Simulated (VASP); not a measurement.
Write the native input for VASP 6.6.1 that does the following.

| Property | Result |
| --- | --- |
| Task | single point |
| Functional | PBEsol |
| Potentials or basis | VASP PAW PBE potentials, release 64 (Sb) |
| Cutoff | 500 eV |
| k mesh | 18 × 18 × 18 |
| Occupations | gaussian, width 0.15 eV |
| Spin | no spin polarisation |
| Dipole correction | no |
| Further INCAR settings | ALGO = Normal; EDIFF = 1e-06; NBANDS = 8 |

The structure of Sb lies in POSCAR:

```
Sb
1.0
   -1.8152006597      1.8152006597      1.8152006597
    1.8152006597     -1.8152006597      1.8152006597
    1.8152006597      1.8152006597     -1.8152006597
Sb
1
Direct
    0.0000000000      0.0000000000      0.0000000000
```

This isn't the form of Sb at room conditions, which is rhombohedral.

This cell differs from its parent crystal: strain -0.030 along x and y, -0.030 along z.

The input as run:

INCAR

```
SYSTEM = Sb
PREC = Accurate
ENCUT = 500
EDIFF = 1E-6
ISMEAR = 0
SIGMA = 0.15
LREAL = .False.
LASPH = .True.
NELM = 120
ALGO = Normal
ISIF = 2
LWAVE = .False.
LCHARG = .True.
GGA = PS
LELF = .True.
LVHAR = .True.
NBANDS = 8
GGA_COMPAT = .False.
```

KPOINTS

```
regular mesh
0
Gamma
  18 18 18
  0 0 0
```

Potentials or basis: VASP PAW PBE potentials, release 64 (Sb).

Run with:

```console
$ cat potpaw_PBE.64/Sb/POTCAR > POTCAR
$ mpirun -np 1 vasp_std > vasp.out
```

It gave:

| Item | Value |
| --- | --- |
| Pressure | 6.9 GPa |
| Band gap on the k mesh | zero (an odd number of electrons rules out a gap without spin polarisation) |

Caveat: the cell differs from its parent crystal (strain -0.030 along x and y, -0.030 along z); the cell stands under pressure; the PAW data sets were made with another functional, which shifts forces and pressure a little; spin-orbit coupling is left out, which moves the levels of the heavy elements; an odd number of electrons without spin polarisation forces a metal; a magnetic or distorted state may lie lower.

It took 34 s on 1 thread of Intel Xeon 8481C, with other jobs on the host, peak memory 0.16 GiB.
